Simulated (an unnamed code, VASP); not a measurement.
**Two plane-wave programs on CoO**

```
Co O
1.0
     2.81268    0.00000    0.00000
    -1.40634    2.43585    0.00000
     0.00000    0.00000    5.06579
Co O
2 2
Cartesian
  0.0000 0.0000 0.0000
  0.0000 0.0000 2.5329
  0.0000 1.6239 1.2664
  1.4063 0.8120 3.7993
```

Alike in both runs: task single point; functional PBEsol; k mesh 18 × 18 × 10; occupations gaussian, width 0.1 eV; collinear spin.

|  | VASP | unnamed code |
| --- | --- | --- |
| version | VASP 6.6.1 | unnamed code |
| potentials or method | VASP PAW PBE potentials, release 64 (Co, O) | scalar-relativistic, plane waves, PAW |
| plane-wave cutoff (eV) | 520 | 420 |
| valence electrons in the cell | 30 | 46 |

```tsv
	VASP	unnamed code	unnamed code less VASP
gap on the k mesh at the Fermi level (eV)	none	none	-
pressure (GPa)	6.5	7.4	+0.95
traceless stress, the component that is largest in VASP (GPa)	0.07	0.62	+0.545
net moment per atom (μB)	1.33	1.36	+0.031
size of the moment on the site where the two differ most (μB)	0.29	0.32	+0.029
```

VASP's potentials were made for PBE, not for PBEsol. Site moments also hang on the region over which each program counts them. A gap of «none» marks a metal or a gap that the smearing closes. With one functional, cell and mesh, what is left measures potentials, basis and numerics. VASP's potentials hold 30 valence electrons a cell and the unnamed code's 46, so a difference there can come from the potentials and not from the codes.

Run times:

- unnamed code: 45 s of wall time on 1 thread of an Arm Neoverse V1, started by `dft run input.yaml --threads 1 --pin off --max-ram 2560MiB --backend cpu --events-out ev --progress --plain --runs-dir out`.

Each run was timed once on a shared host, so it is rough. A run may also have computed things that aren't shown. The unnamed code was a development build. These times show the scale of the cost.
